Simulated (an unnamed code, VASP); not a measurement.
**BeSi: VASP beside the unnamed code**

Contents of INCAR:

```
SYSTEM = BeSi
PREC = Accurate ; ENCUT = 600
EDIFF = 1E-7 ; ISMEAR = 0
SIGMA = 0.1 ; LREAL = .FALSE.
LASPH = .TRUE. ; NELM = 60
ALGO = Normal ; ISIF = 3
LWAVE = .FALSE. ; LCHARG = .FALSE.
GGA = PE ; IBRION = 2
NSW = 100 ; EDIFFG = -0.01
```

The input KPOINTS:

```
Automatic mesh
0
G
  20 20 20
  0 0 0
```

File POSCAR:

```
BeSi
1.0
   -1.5722825638      1.5722825638      5.2315661560
    1.5722825638     -1.5722825638      5.2315661560
    1.5722825638      1.5722825638     -5.2315661560
Be Si
2 2
Direct
    0.0975232266      0.0975232266      0.0000000000
    0.9024767734      0.9024767734      0.0000000000
    0.5000000000      0.5000000000      0.0000000000
    0.7500000000      0.2500000000      0.5000000000
```

Input for the unnamed code:

```yaml
crystal:
  lattice:
    - [-1.5722825638, 1.5722825638, 5.231566156]
    - [1.5722825638, -1.5722825638, 5.231566156]
    - [1.5722825638, 1.5722825638, -5.231566156]
  atoms:
    - { symbol: Be, position: [0.0975232266, 0.0975232266, 0.0] }
    - { symbol: Be, position: [0.9024767734, 0.9024767734, 0.0] }
    - { symbol: Si, position: [0.5, 0.5, 0.0] }
    - { symbol: Si, position: [0.75, 0.25, 0.5] }
basis:
  ecutwfc: 420
kpoints:
  mp_grid: { grid: [20, 20, 20] }
hamiltonian:
  xc: pbe
scf:
  occupations: { method: gaussian, width: 0.1 }
output:
  forces: true
  stress: true
  eigenvalues: true
relax:
  adjacent_minimum: "off"
  f_tol: 0.01
  max_steps: 80
  cell: { stress_tol: 0.05 }
```

Alike in both runs: task relaxation of cell and atoms; functional PBE; k mesh 20 × 20 × 20; occupations gaussian, width 0.1 eV; no spin polarisation.

|  | VASP | unnamed code |
| --- | --- | --- |
| version | VASP 6.6.1 | unnamed code |
| potentials or method | VASP PAW PBE potentials, release 64 (Be, Si) | scalar-relativistic, plane waves, PAW |
| plane-wave cutoff (eV) | 600 | 420 |
| valence electrons in the cell | 12 | 12 |

The unnamed code gave:

| Item | Value |
| --- | --- |
| gap on the k mesh at the Fermi level, each at its own relaxed structure (eV) | none |
| relaxed volume (Å³/atom) | 12.92 |
| relaxed length of the cell vector where the two differ most in proportion (Å) | 5.688 |

Problem. Which values does VASP return?

Solution. gap on the k mesh at the Fermi level, each at its own relaxed structure (eV): none; relaxed volume (Å³/atom): 12.93; relaxed length of the cell vector where the two differ most in proportion (Å): 5.688.

A gap of «none» marks a metal or a gap that the smearing closes.

Time and hardware:

- unnamed code: 28 s of wall time on 1 thread of an AMD EPYC 9R05 (Zen 5), started by `dft run input.yaml --threads 1 --pin off --max-ram 2560MiB --backend cpu --events-out ev --progress --plain --runs-dir out`.

Each time is that of a single run on a shared host, so it is rough. The unnamed code's time covers its whole relaxation, of 3 steps. The unnamed code was a development build.
